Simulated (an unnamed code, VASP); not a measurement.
**WSO in VASP and in the unnamed code**

The input INCAR:

```
SYSTEM = WSO
PREC = Accurate
ENCUT = 600
EDIFF = 1E-6
ISMEAR = 0
SIGMA = 0.02
LREAL = .FALSE.
LASPH = .TRUE.
NELM = 100
ALGO = Normal
ISIF = 3
LWAVE = .FALSE.
LCHARG = .FALSE.
GGA = PE
IVDW = 12
IBRION = 2
NSW = 100
EDIFFG = -0.005
```

File KPOINTS:

```
regular mesh
0
G
  12 12 12
  0 0 0
```

The input POSCAR:

```
WSO
1.0
    1.4905845668      0.8605894009      5.5010751913
   -1.4905845668      0.8605894009      5.5010751913
    0.0000000000     -1.7211788018      5.5010751913
W S O
1 1 1
Direct
   -0.0097989531     -0.0097989531     -0.0097989531
    0.7558890206      0.7558890206      0.7558890206
    0.5852099325      0.5852099325      0.5852099325
```

Input for the unnamed code:

```yaml
crystal:
  lattice:
    - [1.4905845668, 0.8605894009, 5.5010751913]
    - [-1.4905845668, 0.8605894009, 5.5010751913]
    - [0.0, -1.7211788018, 5.5010751913]
  atoms:
    - { symbol: W, position: [-0.0097989531, -0.0097989531, -0.0097989531] }
    - { symbol: S, position: [0.7558890206, 0.7558890206, 0.7558890206] }
    - { symbol: O, position: [0.5852099325, 0.5852099325, 0.5852099325] }
basis:
  ecutwfc: 420
kpoints:
  mp_grid: { grid: [12, 12, 12] }
hamiltonian:
  xc: pbe
  dispersion: d3bj
scf:
  occupations: { method: gaussian, width: 0.02 }
output:
  forces: true
  stress: true
  eigenvalues: true
relax:
  adjacent_minimum: "off"
  f_tol: 0.005
  max_steps: 80
  cell: { stress_tol: 0.05 }
```

Alike in both runs: task relaxation of cell and atoms; functional PBE; dispersion D3(BJ); k mesh 12 × 12 × 12; occupations gaussian, width 0.02 eV; no spin polarisation.

```csv
,VASP,unnamed code
version,VASP 6.6.1,unnamed code
potentials or method,"VASP PAW PBE potentials, release 64 (W_sv, S, O), cutoff 600 eV","scalar-relativistic, plane waves, PAW"
valence electrons in the cell,26,26
```

|  | VASP | unnamed code | unnamed code less VASP |
| --- | --- | --- | --- |
| gap on the k mesh at the Fermi level, each at its own relaxed structure (eV) | 1.26 | 1.26 | -0.001 |
| relaxed volume (Å³/atom) | 14.15 | 14.16 | +0.009 |
| relaxed length of the cell vector where the two differ most in proportion (Å) | 5.763 | 5.776 | +0.0129 |

Neither program's run includes spin-orbit coupling.
